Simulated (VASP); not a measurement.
Here is a VASP 6.6.1 calculation.

The input INCAR:

```
ALGO     = Normal         # electronic algorithm
EDIFF    = 1E-7           # SCF threshold, eV
EDIFFG   = -0.04          # ionic threshold
ENCUT    = 750            # plane-wave cutoff, eV
GGA      = PE             # functional
GGA_COMPAT= F            
IBRION   = 2              # ionic algorithm
ISIF     = 3              # what is computed and relaxed
ISMEAR   = 0              # smearing method
LASPH    = T              # aspherical terms in the spheres
LCHARG   = F              # write CHGCAR
LREAL    = F              # projectors in reciprocal space
LWAVE    = F              # write WAVECAR
NELM     = 120            # most SCF steps
NELMIN   = 4            
NSW      = 90             # ionic steps
PREC     = Accurate       # precision mode
SIGMA    = 0.1            # smearing width, eV
```

Contents of KPOINTS:

```
k-points
0
Gamma
  6 6 6
```

File POSCAR:

```
LiLu
1.0
    0.0000000000      2.4146762100      2.4146762100
    2.4146762100      0.0000000000      2.4146762100
    2.4146762100      2.4146762100      0.0000000000
Li Lu
1 1
Direct
    0.5000000000      0.5000000000      0.5000000000
    0.0000000000      0.0000000000      0.0000000000
```

Potentials or basis: VASP PAW PBE potentials, release 64 (Li_sv, Lu).

Command:

```sh
$ cat potpaw_PBE.64/Li_sv/POTCAR potpaw_PBE.64/Lu/POTCAR > POTCAR
$ mpirun -np 1 vasp_std > vasp.out
```

Problem. What does it give for the band gap on the k mesh?

Solution. Zero (bands 14 and 15 overlap by 1.95 eV).

Problem. Estimate the relaxed cell.

Solution. a = 4.161 Å, b = 4.161 Å, c = 4.161 Å, α = 60.00°, β = 60.00°, γ = 60.00°.

Problem. What does it give for the space group after relaxing (to 0.1 Å)?

Solution. Fm-3m (No. 225).

The path:
```csv
step,energy change (eV),largest force (eV/Å),pressure (GPa),volume (Å³)
1,0.0000,0.0000,43.28,28.16
2,-2.1684,0.0000,3.25,46.67
3,-2.2065,0.0000,-0.53,51.76
4,-2.2081,0.0000,-0.06,50.95
```

Caveat: the k points lie up to 0.31 Å⁻¹ apart in the final cell, too coarse for converged energies and pressures of a metal; the volume moved by over 15 % at a fixed basis, so the end points are rough; spin-orbit coupling is left out, which moves the levels of the heavy elements.

The PBE cell relaxation behind this (2 atoms in its input) took 2.4 min of wall time on one MPI rank of Intel Xeon (Emerald Rapids). The host was shared with other jobs, which can slow a run.
